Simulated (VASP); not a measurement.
A run of VASP 6.6.1 is set up as follows.

Contents of INCAR:

```
PREC = Accurate
ENCUT = 520
EDIFF = 1E-6
ISMEAR = 0
SIGMA = 0.05
LREAL = F
LASPH = T
NELM = 60
ALGO = Normal
ISIF = 2
LWAVE = F
LCHARG = F
NBANDS = 35
```

The input KPOINTS:

```
regular mesh
0
Gamma
  6 6 8
```

File POSCAR:

```
SnO2
1.0
    4.7212714761      0.0000000000      0.0000000000
    0.0000000000      4.7242464798      0.0000000000
    0.0000000000      0.0000000000      3.1900193999
Sn O
2 4
Direct
    0.5000000000      0.5000000000      0.5000000000
    0.0000000000      0.0000000000      0.0000000000
    0.3055669685      0.3065721192     -0.0470216576
    0.8055669685      0.1934278808      0.5000000000
    0.1944330315      0.8065721192      0.5000000000
    0.6944330315      0.6934278808      0.0000000000
```

Potentials or basis: VASP PAW LDA potentials, release 64 (Sn_d, O).

The run is started by

```console
$ cat potpaw_LDA.64/Sn_d/POTCAR potpaw_LDA.64/O/POTCAR > POTCAR
$ mpirun -np 1 vasp_std > vasp.out
```

Problem. Predict the pressure.

Solution. 2.0 GPa.

Problem. Estimate the band gap on the k mesh.

Solution. 1.19 eV.

Problem. Estimate the largest force.

Solution. 2.144 eV/Å.

Forces in eV/Å, atoms in the order of the input:
```
Sn   0.391  0.390 -1.529
Sn   0.046  0.046 -0.047
O   -0.430 -0.430  2.056
O    0.000 -0.002 -0.265
O   -0.003 -0.002 -0.265
O   -0.004 -0.002  0.049
```

Caveat: the cell differs from its parent crystal (atom 3 (O) moved by (+0.000, -0.150) A along [1 1 0] and z); spin-orbit coupling is left out, which moves the levels of the heavy elements; forces of over 1 eV/Å act on the atoms, so gaps and moduli don't describe the material at rest.

The LDA single point behind this (6 atoms in its input) took 4.5 min on one MPI rank of Intel Xeon Platinum 8488C (Sapphire Rapids). The host was shared with other jobs, which can slow a run.
